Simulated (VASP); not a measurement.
# AlN (a cell with a defect) in VASP: notebook, part 3 of 4

VASP 6.6.1. The steps go on from the part before.

### 4 Single point, HSE06

File POSCAR:

```
AlN
1.0
    9.3414480000      0.0000000000      0.0000000000
    0.0000000000     10.7865750000      0.0000000000
    0.0000000000      0.0000000000      9.9670570000
Al N
47 47
Direct
    0.1672880000      0.0840690000      0.2498890000
    0.1635360000      0.0801700000      0.7479390000
    0.0001050000      0.3340220000      0.2506390000
    0.0001220000      0.3342690000      0.7473230000
    0.5000900000      0.0831900000      0.2491090000
    0.5000890000      0.0803450000      0.7487750000
    0.3360110000      0.3341990000      0.2577230000
    0.3065280000      0.3184090000      0.7500320000
    0.1673340000      0.5828450000      0.2487480000
    0.1654200000      0.5846120000      0.7491600000
    0.0000760000      0.8332720000      0.2486380000
    0.0000720000      0.8318570000      0.7487900000
    0.8328580000      0.0840600000      0.2498750000
    0.8366010000      0.0801570000      0.7479080000
    0.6642380000      0.3341630000      0.2577430000
    0.6938010000      0.3183040000      0.7501070000
    0.5000950000      0.5809610000      0.2576740000
    0.5000300000      0.6130170000      0.7505110000
    0.3335820000      0.8322610000      0.2496910000
    0.3307370000      0.8366230000      0.7479930000
    0.8328340000      0.5828110000      0.2487360000
    0.8347400000      0.5846080000      0.7491550000
    0.6665820000      0.8322450000      0.2496770000
    0.6694170000      0.8365980000      0.7479780000
    0.0000810000      0.1689580000      0.4953960000
    0.0001070000      0.1667840000      0.9998870000
    0.3337490000      0.1673460000      0.4945290000
    0.3342630000      0.1650210000      0.0000780000
    0.1704000000      0.4164850000      0.4942830000
    0.1662030000      0.4176440000      0.0002330000
    0.0000770000      0.6658180000      0.4969480000
    0.0001130000      0.6668860000      0.9997020000
    0.6665150000      0.1674200000      0.4944440000
    0.6659480000      0.1650070000      0.0000840000
    0.5001040000      0.4165380000      0.9993880000
    0.3349610000      0.6659050000      0.4946100000
    0.3318270000      0.6665940000      0.0000550000
    0.1651540000      0.9163840000      0.4967950000
    0.1666750000      0.9165960000      0.9996320000
    0.8297380000      0.4163730000      0.4942530000
    0.8341090000      0.4176740000      0.0001760000
    0.6652190000      0.6658330000      0.4945850000
    0.6684250000      0.6665810000      0.0000310000
    0.5001160000      0.9146230000      0.4962150000
    0.5001110000      0.9157750000      0.9997160000
    0.8350410000      0.9163520000      0.4967770000
    0.8335460000      0.9165860000      0.9996270000
    0.0000870000      0.1670710000      0.1897960000
    0.0000740000      0.1681420000      0.6890620000
    0.3340150000      0.1671100000      0.1884900000
    0.3332720000      0.1615600000      0.6886980000
    0.1677910000      0.4162980000      0.1884270000
    0.1653180000      0.4191640000      0.6885640000
    0.0000910000      0.6664590000      0.1892540000
    0.0000790000      0.6663040000      0.6891680000
    0.6661410000      0.1670470000      0.1884340000
    0.6668770000      0.1615650000      0.6886630000
    0.5001340000      0.4166210000      0.1870570000
    0.3339460000      0.6657730000      0.1882470000
    0.3293050000      0.6689710000      0.6885920000
    0.1669850000      0.9167960000      0.1892700000
    0.1645700000      0.9159820000      0.6889010000
    0.8324500000      0.4162950000      0.1883260000
    0.8349020000      0.4191430000      0.6886190000
    0.6662430000      0.6657570000      0.1882160000
    0.6708020000      0.6689230000      0.6885700000
    0.5000880000      0.9159630000      0.1895270000
    0.5000940000      0.9146890000      0.6891380000
    0.8331850000      0.9167810000      0.1892540000
    0.8355890000      0.9159950000      0.6888940000
    0.1648800000      0.0812730000      0.4401210000
    0.1666830000      0.0836270000      0.9385850000
    0.0001110000      0.3360860000      0.4407040000
    0.0001310000      0.3334360000      0.9379400000
    0.5001070000      0.0809040000      0.4396410000
    0.5000840000      0.0823330000      0.9387440000
    0.3214110000      0.3259850000      0.4405560000
    0.3349440000      0.3335090000      0.9331730000
    0.1662220000      0.5841550000      0.4392060000
    0.1665090000      0.5832420000      0.9389240000
    0.0001010000      0.8319260000      0.4391010000
    0.0001010000      0.8332760000      0.9393650000
    0.8353110000      0.0812060000      0.4400820000
    0.8334990000      0.0836180000      0.9385540000
    0.6786930000      0.3259860000      0.4404700000
    0.6652900000      0.3335420000      0.9331740000
    0.5000500000      0.5973350000      0.4400810000
    0.5000980000      0.5818930000      0.9330970000
    0.3307150000      0.8350880000      0.4399110000
    0.3334240000      0.8329100000      0.9385840000
    0.8339780000      0.5841120000      0.4392230000
    0.8337150000      0.5832720000      0.9388920000
    0.6694680000      0.8350190000      0.4399030000
    0.6667660000      0.8328970000      0.9385680000
```

File INCAR.step1:

```
  PREC = Accurate
  ENCUT = 520
  EDIFF = 1E-5
  ISMEAR = -1
  SIGMA = 0.05
  LREAL = Auto
  LASPH = T
  NELM = 120
  ALGO = Normal
  ISIF = 2
  LWAVE = T
  GGA = PE
  ISYM = -1
  NBANDS = 241
  GGA_COMPAT = F
  KPAR = 1
```

File INCAR.step2:

```
  PREC = Accurate
  ENCUT = 520
  EDIFF = 1E-6
  ISMEAR = -1
  SIGMA = 0.05
  LREAL = Auto
  LASPH = T
  NELM = 120
  ALGO = Normal
  ISIF = 2
  LWAVE = F
  LCHARG = T
  GGA = PE
  LHFCALC = T
  HFSCREEN = 0.2079
  PRECFOCK = Fast
  LELF = T
  LVHAR = T
  ISTART = 1
  ISYM = -1
  NBANDS = 241
  GGA_COMPAT = F
  KPAR = 1
```

File KPOINTS:

```
explicit points
1
Reciprocal
  0.25000000   0.25000000   0.25000000 1
```

Potentials or basis: VASP PAW PBE potentials, release 64 (Al, N).

Command:

```sh
cat potpaw_PBE.64/Al/POTCAR potpaw_PBE.64/N/POTCAR > POTCAR
cp INCAR.step1 INCAR
mpirun -np 4 vasp_std > vasp.out
cp INCAR.step2 INCAR
mpirun -np 4 vasp_std > vasp.out
```

OUTCAR:

```text
PREC = Accurate
   ENCUT = 520
   EDIFF = 1E-6
   ISMEAR = -1
   LREAL = Auto
   LASPH = T
   NELM = 120
   ISIF = 2
   GGA = PE
   LHFCALC = T
   HFSCREEN = 0.2079
   PRECFOCK = Fast
   ISTART = 1
   ISYM = -1

 ion  position               nearest neighbor table
   1  0.167  0.084  0.250-  71 1.90  48 1.90  50 1.90  61 1.90  27 3.03  25 3.04  38 3.05  28 3.07
                            26 3.07  39 3.08   5 3.11   3 3.12  11 3.12  13 3.12   7 3.13  19 3.13
   2  0.164  0.080  0.748-  62 1.87  49 1.89  72 1.90  51 1.91   8 2.90  14 3.05  20 3.06  38 3.06
                            39 3.07  12 3.08  26 3.08  25 3.10  28 3.11  27 3.13   4 3.14   6 3.14
   3  0.000  0.334  0.251-  73 1.89  48 1.90  52 1.90  63 1.90  25 3.02  40 3.04  29 3.04  30 3.07
                            41 3.07  26 3.08  21 3.11   9 3.11   1 3.12  13 3.12  15 3.14   7 3.14
   4  0.000  0.334  0.747-  49 1.88  64 1.89  53 1.89  74 1.90  16 2.87   8 2.87  25 3.08  41 3.09
                            30 3.09  26 3.10  10 3.11  29 3.11  22 3.11  40 3.11   2 3.14  14 3.14
   5  0.500  0.083  0.249-  56 1.89  50 1.90  67 1.90  75 1.90  33 3.04  27 3.04  28 3.06  34 3.06
                            44 3.06  45 3.07  13 3.11   1 3.11  15 3.11   7 3.11  19 3.12  23 3.12
   6  0.500  0.080  0.749-  68 1.88  57 1.89  51 1.89  76 1.89  45 3.07  20 3.07  24 3.07  28 3.08
                            34 3.08  44 3.09  27 3.12  33 3.12  16 3.14   8 3.14  14 3.14   2 3.14
   7  0.336  0.334  0.258-  77 1.83  58 1.91  50 1.93  52 1.93  29 2.96  27 2.97  15 3.07  17 3.07
                             9 3.11   5 3.11  35 3.13   1 3.13   3 3.14  30 3.15  28 3.15
   8  0.307  0.318  0.750-  53 1.82  51 1.82  78 1.85   4 2.87   2 2.90  28 3.00  30 3.01  27 3.03
                            29 3.04   6 3.14  10 3.16  35 3.25
   9  0.167  0.583  0.249-  59 1.89  52 1.89  79 1.90  54 1.90  29 3.03  36 3.04  30 3.05  37 3.05
[... 110 lines left out ...]
  81  0.000  0.832  0.439-  46 1.88  38 1.88  31 1.88  11 1.90
  82  0.000  0.833  0.939-  32 1.89  47 1.89  39 1.89  12 1.90
  83  0.835  0.081  0.440-  46 1.87  25 1.89  13 1.90  33 1.91
  84  0.833  0.084  0.939-  34 1.90  26 1.90  14 1.90  47 1.90
  85  0.679  0.326  0.440-  33 1.80  40 1.80  15 1.83
  86  0.665  0.334  0.933-  16 1.85  35 1.90  34 1.94  41 1.94
  87  0.500  0.597  0.440-  36 1.79  42 1.79  17 1.83
  88  0.500  0.582  0.933-  18 1.85  35 1.90  37 1.94  43 1.94
  89  0.331  0.835  0.440-  38 1.87  44 1.89  19 1.90  36 1.91
  90  0.333  0.833  0.939-  37 1.90  45 1.90  20 1.90  39 1.90
  91  0.834  0.584  0.439-  31 1.87  42 1.89  40 1.89  21 1.90
  92  0.834  0.583  0.939-  43 1.89  41 1.89  22 1.89  32 1.90
  93  0.669  0.835  0.440-  46 1.87  44 1.89  23 1.90  42 1.90
  94  0.667  0.833  0.939-  43 1.90  45 1.90  24 1.90  47 1.90

IMPORTANT INFORMATION: All symmetrisations will be switched off!
NOSYMM: (Re-)initialisation of all symmetry stuff for point group C_1.

----------------------------------------------------------------------------------------

                                     Primitive cell

  volume of cell :    1004.3029

  direct lattice vectors                    reciprocal lattice vectors
     9.341448000  0.000000000  0.000000000     0.107049785  0.000000000  0.000000000
     0.000000000 10.786575000  0.000000000     0.000000000  0.092707834  0.000000000
     0.000000000  0.000000000  9.967057000     0.000000000  0.000000000  0.100330519

  length of vectors
     9.341448000 10.786575000  9.967057000     0.107049785  0.092707834  0.100330519

  position of ions in fractional coordinates (direct lattice)
     0.167288000  0.084069000  0.249889000
     0.163536000  0.080170000  0.747939000
     0.000105000  0.334022000  0.250639000
     0.000122000  0.334269000  0.747323000
     0.500090000  0.083190000  0.249109000
     0.500089000  0.080345000  0.748775000
[... 217 lines left out ...]
   EDIFFG = 0.1E-04   stopping-criterion for IOM
   NSW    =      0    number of steps for IOM
   IBRION =     -1    ionic relax: 0-MD 1-quasi-New 2-CG
   NFREE  =      0    steps in history (QN), initial steepest desc. (CG)
   ISIF   =      2    stress and relaxation
   ISYM   =     -1    0-nonsym 1-usesym 2-fastsym
   POTIM  = 0.5000    time-step for ionic-motion
   TEBEG  =    0.0;   TEEND  =   0.0 temperature during run
   PSTRESS=    0.0 pullay stress
   NELECT =     376.0000    total number of electrons
   NUPDOWN=      -1.0000    fix difference up-down
   EMIN   =  10.00;   EMAX   =-10.00  energy-range for DOS
   EFERMI =   0.00;   METHOD = LEGACY
   ISMEAR =    -1;   SIGMA  =   0.05  broadening in eV -4-tet -1-fermi 0-gaus
   EFERMI_NEDOS =   21; number of points for ismear=-14 and -15
   IALGO  =     38    algorithm
   IMIX   =      1    mixing-type and parameters
     AMIX     =   0.40;   BMIX     =  1.00
     AMIX_MAG =   1.60;   BMIX_MAG =  1.00
  volume/ion in A,a.u.               =      10.68        72.10
  Fermi-wavevector in a.u.,A,eV,Ry     =   1.179911  2.229708 18.941891  1.392190
  Thomas-Fermi vector in A             =   2.316213
   LORBIT       =      0    0 simple, 1 ext, 2 COOP (PROOUT), +10 PAW based schemes
   GGA     = PE    functional components
   LHFCALC =     T    Hartree Fock is set to
   PRECFOCK=fast      Normal, Fast or Accurate (Low or Medium for compatibility)
   ENCUT4O =  -1.0   cutoff for four orbital integrals eV
   NKREDX  =     1    reduce k-point grid by
   NKREDY  =     1    reduce k-point grid by
   NKREDZ  =     1    reduce k-point grid by
   AEXX    =    0.2500 exact exchange contribution
   HFSCREEN=    0.2079 screening length (either q_TF or 0.3 A-1)
   HFSCREENC=   0.2079 screening length for correlation (either q_TF or 0.3 A-1)
   ENCUTFOCK=  -1.0 apply spherical cutoff to Coloumb kernel
   IVDW    =     0    specifies the selected vdW correction
   LEPSILON=     F    determine dielectric tensor
   LRPA    =     F    only Hartree local field effects (RPA)
 non-spin polarized calculation
  energy-cutoff  :      520.00
  volume of cell :     1004.30
 maximum number of plane-waves:     27045
 NGX is ok and might be reduce to    70

 number of electron     375.9999986 magnetization

 Free energy of the ion-electron system (eV)
  ---------------------------------------------------
  ext. energy  EPLUGINS =         0.00000000
  ---------------------------------------------------
  free energy    TOTEN  =      -811.93642318 eV

  energy without entropy =     -811.93640686  energy(sigma->0) =     -811.93641502

 E-fermi :   6.9735     XC(G=0):  -8.8895

 val. band max:        6.3735532201   @ k =   0.2500   0.2500   0.2500
 cond. band min:       7.5725302307   @ k =   0.2500   0.2500   0.2500
 fundamental gap:      1.1989770106
 Fermi energy:         6.9735020257

 k-point     1 :       0.2500    0.2500    0.2500
  band No.  band energies     occupation
      1     -11.6423      2.00000
      2     -11.2750      2.00000
      3     -11.1446      2.00000
      4     -11.0026      2.00000
      5     -10.8198      2.00000
      6     -10.6542      2.00000
[... 192 lines left out ...]
    199      11.9684      0.00000
    200      12.0075      0.00000
 [bands above 200 left out]

------------------------ aborting loop because EDIFF is reached ----------------------------------------

  FORCE on cell =-STRESS in cart. coord.  units (eV):
  Direction    XX          YY          ZZ          XY          YZ          ZX
  --------------------------------------------------------------------------------------
  -------------------------------------------------------------------------------------
  Total       -1.8032683     -0.4650539    -14.6179250      0.1417859     -0.1104125     -0.0672210
  in kB       -2.8767771     -0.7419065    -23.3201641      0.2261928     -0.1761425     -0.1072385
  external PRESSURE =      -8.9796159 kB  Pullay stress =       0.0000000 kB

 VOLUME and BASIS-vectors are now :
 -----------------------------------------------------------------------------
  energy-cutoff  :      520.00
  volume of cell :     1004.30
      direct lattice vectors                 reciprocal lattice vectors
     9.341448000  0.000000000  0.000000000     0.107049785  0.000000000  0.000000000
     0.000000000 10.786575000  0.000000000     0.000000000  0.092707834  0.000000000
     0.000000000  0.000000000  9.967057000     0.000000000  0.000000000  0.100330519

 POSITION                                       TOTAL-FORCE (eV/Angst)
 -----------------------------------------------------------------------------------
      1.56271      0.90682      2.49066         0.008841      0.012352      0.028282
      1.52766      0.86476      7.45475        -0.020102     -0.042797     -0.010953
      0.00098      3.60295      2.49813         0.000650      0.005619      0.040881
      0.00114      3.60562      7.44861         0.002172     -0.014557     -0.008022
      4.67156      0.89734      2.48288        -0.003132      0.014944      0.028665
      4.67156      0.86665      7.46308        -0.001148     -0.040154     -0.003708
[... 86 lines left out ...]
      6.25380      9.00700      4.38454         0.004560      0.011223     -0.006573
      6.22856      8.98411      9.35476        -0.007114     -0.010338     -0.020433
 -----------------------------------------------------------------------------------
    total drift:                                0.002074     -0.018100      0.025611

  FREE ENERGIE OF THE ION-ELECTRON SYSTEM (eV)
  ---------------------------------------------------
  free  energy   TOTEN  =      -811.9364231812 eV

  energy  without entropy=     -811.9364068600  energy(sigma->0) =     -811.93641502
```

Run time: 8.3 min. Hardware: 4 MPI ranks of Intel Xeon 6975P-C (Granite Rapids), shared host; peak memory 0.81 GiB.

What came out:

```yaml
Free_energy: -811.9364 eV
Pressure: -0.9 GPa
Largest_force: 0.448 eV/Å
Band_gap_on_the_k_mesh: 1.20 eV
```

Forces on the atoms (eV/Å):
```
Al   0.009  0.012  0.028
Al  -0.020 -0.043 -0.011
Al   0.001  0.006  0.041
Al   0.002 -0.015 -0.008
Al  -0.003  0.015  0.029
Al  -0.001 -0.040 -0.004
Al  -0.012 -0.012  0.136
Al  -0.384 -0.215  0.085
Al   0.013 -0.009  0.029
Al  -0.036  0.026 -0.010
Al   0.002 -0.001  0.018
Al   0.000  0.009 -0.011
Al  -0.006  0.009  0.026
Al   0.022 -0.043 -0.011
Al   0.009 -0.010  0.122
Al   0.381 -0.210  0.087
Al  -0.001  0.006  0.101
Al   0.002  0.418  0.094
Al  -0.003  0.001  0.021
Al  -0.022  0.029 -0.008
Al  -0.011 -0.007  0.028
Al   0.035  0.026 -0.012
Al   0.004  0.001  0.021
Al   0.022  0.030 -0.008
Al   0.003  0.005 -0.032
Al   0.000 -0.010  0.036
Al  -0.025  0.118 -0.099
Al  -0.002 -0.051  0.068
Al   0.062 -0.093 -0.112
Al  -0.035  0.023  0.071
Al   0.002 -0.011 -0.025
Al   0.001  0.011  0.032
Al   0.019  0.104 -0.093
Al   0.002 -0.051  0.064
Al   0.001  0.000  0.125
Al   0.080 -0.035 -0.091
Al  -0.045  0.024  0.064
Al   0.013  0.012 -0.027
Al  -0.005 -0.004  0.030
Al  -0.051 -0.085 -0.109
Al   0.032  0.023  0.069
Al  -0.082 -0.034 -0.090
Al   0.042  0.023  0.064
Al  -0.001  0.027 -0.026
Al  -0.001 -0.003  0.032
Al  -0.014  0.010 -0.026
Al   0.004 -0.004  0.030
N   -0.001 -0.005 -0.038
N   -0.001  0.011  0.047
N    0.007 -0.040 -0.067
N    0.034  0.177  0.084
N   -0.026  0.033 -0.073
N    0.141 -0.062  0.098
N   -0.001  0.008 -0.042
N    0.000 -0.005  0.040
N   -0.004 -0.032 -0.059
N   -0.031  0.178  0.082
N    0.000  0.004 -0.073
N   -0.031  0.017 -0.058
N    0.137 -0.105  0.080
N   -0.006 -0.005 -0.035
N    0.022  0.013  0.042
N    0.022  0.029 -0.064
N   -0.141 -0.063  0.093
N    0.032  0.017 -0.056
N   -0.136 -0.106  0.082
N    0.000 -0.004 -0.035
N   -0.001  0.000  0.037
N    0.005 -0.004 -0.034
N   -0.022  0.011  0.040
N   -0.007 -0.044 -0.008
N    0.008  0.012 -0.022
N   -0.007 -0.009 -0.002
N    0.000  0.004 -0.033
N    0.002 -0.027 -0.007
N    0.001  0.019 -0.026
N   -0.128 -0.074 -0.024
N    0.048  0.027 -0.171
N   -0.013  0.018 -0.002
N    0.021 -0.012 -0.025
N   -0.001  0.011 -0.004
N    0.000 -0.007 -0.009
N    0.004 -0.034 -0.007
N   -0.009  0.012 -0.022
N    0.135 -0.072 -0.024
N   -0.051  0.025 -0.169
N    0.003  0.160 -0.025
N    0.000 -0.055 -0.167
N   -0.004  0.009 -0.007
N    0.008 -0.010 -0.021
N    0.009  0.016 -0.003
N   -0.021 -0.014 -0.024
N    0.005  0.011 -0.007
N   -0.007 -0.010 -0.020
```

Stress tensor (GPa, compression positive):
```
-0.29  0.02 -0.01
 0.02 -0.07 -0.02
-0.01 -0.02 -2.33
```

Levels at points of the mesh, in eV from the valence-band top:
```tsv
k point	band 184	band 185	band 186	band 187	band 188	band 189	band 190	band 191	band 192	band 193
(0.25, 0.25, 0.25)	-1.56	-1.54	-1.01	-0.20	0.00	1.20	4.27	4.35	4.67	5.05
```

Caveat: the PAW data sets were made with another functional, which shifts forces and pressure a little.

(Continued in part 4 of 4.)
